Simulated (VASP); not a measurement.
Input of a VASP 6.6.1 run:

INCAR

```
SYSTEM = Sc
ALGO = Normal
EDIFF = 1E-6
ENCUT = 500
GGA_COMPAT = .FALSE.
ISIF = 2
ISMEAR = -1
LASPH = .TRUE.
LCHARG = .FALSE.
LREAL = .FALSE.
LWAVE = .FALSE.
NBANDS = 12
NELM = 120
PREC = Accurate
SIGMA = 0.05
```

The input KPOINTS:

```
Automatic mesh
0
Gamma
  15 15 15
  0.5 0.5 0.5
```

File POSCAR:

```
Sc
1.0
    2.0964456456      0.0000000000      0.0000000000
    0.0000000000      2.0964456456      0.0000000000
    0.0000000000      0.0000000000      2.0964456456
Sc
1
Direct
    0.0000000000      0.0000000000      0.0000000000
```

Potentials or basis: VASP PAW LDA potentials, release 64 (Sc_sv).

Launch:

```bash
$ cat potpaw_LDA.64/Sc_sv/POTCAR > POTCAR
$ mpirun -np 1 vasp_std > vasp.out
```

Task: What does it give for the pressure?

Result: 199.2 GPa.

Task: Predict the band gap on the k mesh.

Result: Zero (an odd number of electrons rules out a gap without spin polarisation).

Caveat: atoms lie so close that the PAW spheres overlap strongly, which falsifies energies and pressures; the cell stands under pressure.

The LDA single point behind this took 5.2 s of wall time on one MPI rank of Intel Xeon 8481C. The host was shared with other jobs, which can slow a run.
